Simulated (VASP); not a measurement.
## SnO: single point with PBE+D3(BJ)

Crystal: SnO.

```
Sn O
1.0
     0.00000    7.67311    4.75945
     0.00000   -7.67311    4.75945
     7.67311    0.00000   -4.75945
Sn O
16 16
Direct
  0.49673 0.99673 0.25000
  0.24673 0.24673 0.25000
  0.74673 0.74673 0.25000
  0.99673 0.49673 0.25000
  0.24673 0.74673 0.75000
  0.49673 0.49673 0.75000
  0.99673 0.99673 0.75000
  0.74673 0.24673 0.75000
  0.75327 0.00327 0.00000
  0.50327 0.25327 0.00000
  0.00327 0.75327 0.00000
  0.25327 0.50327 0.00000
  0.50327 0.75327 0.50000
  0.75327 0.50327 0.50000
  0.25327 0.00327 0.50000
  0.00327 0.25327 0.50000
  0.25000 0.75000 0.00000
  0.00000 0.00000 0.00000
  0.50000 0.50000 0.00000
  0.75000 0.25000 0.00000
  0.00000 0.50000 0.50000
  0.25000 0.25000 0.50000
  0.75000 0.75000 0.50000
  0.50000 0.00000 0.50000
  0.50000 0.75000 0.25000
  0.25000 0.00000 0.25000
  0.75000 0.50000 0.25000
  0.00000 0.25000 0.25000
  0.25000 0.50000 0.75000
  0.50000 0.25000 0.75000
  0.00000 0.75000 0.75000
  0.75000 0.00000 0.75000
```

* Program: VASP 6.6.1
* Task: single point
* Functional: PBE
* Dispersion: D3(BJ)
* Potentials or basis: VASP PAW PBE potentials, release 64 (Sn_d, O)
* Cutoff: 520 eV
* k mesh: 4 × 4 × 4, shifted
* Occupations: gaussian, width 0.1 eV
* Spin: no spin polarisation

```json
{
 "Pressure": "0.2 GPa",
 "Largest force": "0.068 eV/Å",
 "Band gap on the k mesh": "0.18 eV",
 "Dispersion energy per atom": "-0.235 eV"
}
```

Forces on the atoms (eV/Å):
```
Sn   0.000  0.000  0.068
Sn   0.000  0.000  0.068
Sn   0.000  0.000  0.068
Sn   0.000  0.000  0.068
Sn   0.000  0.000  0.068
Sn   0.000  0.000  0.068
Sn   0.000  0.000  0.068
Sn   0.000  0.000  0.068
Sn   0.000  0.000 -0.068
Sn   0.000  0.000 -0.068
Sn   0.000  0.000 -0.068
Sn   0.000  0.000 -0.068
Sn   0.000  0.000 -0.068
Sn   0.000  0.000 -0.068
Sn   0.000  0.000 -0.068
Sn   0.000  0.000 -0.068
O    0.000  0.000  0.000
O    0.000  0.000  0.000
O    0.000  0.000  0.000
O    0.000  0.000  0.000
O    0.000  0.000  0.000
O    0.000  0.000  0.000
O    0.000  0.000  0.000
O    0.000  0.000  0.000
O    0.000  0.000  0.000
O    0.000  0.000  0.000
O    0.000  0.000  0.000
O    0.000  0.000  0.000
O    0.000  0.000  0.000
O    0.000  0.000  0.000
O    0.000  0.000  0.000
O    0.000  0.000  0.000
```

Levels at points of the mesh, in eV from the valence-band top:
```
           k point  band 156  band 157  band 158  band 159  band 160  band 161  band 162  band 163  band 164  band 165
(0.12, 0.12, 0.12)     -1.87     -1.53     -1.22     -1.22     -0.12      0.79      0.79      1.64      1.64      2.17
```

It took 26 min on 1 thread of AMD EPYC 9R45 96-Core Processor (Zen 5), on a shared host, peak memory 1.1 GiB.

Caveat: semilocal functionals underestimate gaps, and a narrow one can read as zero; spin-orbit coupling is left out, which moves the levels of the heavy elements; a shifted mesh leaves out Γ, where band edges can lie. A k mesh can miss the band edges.
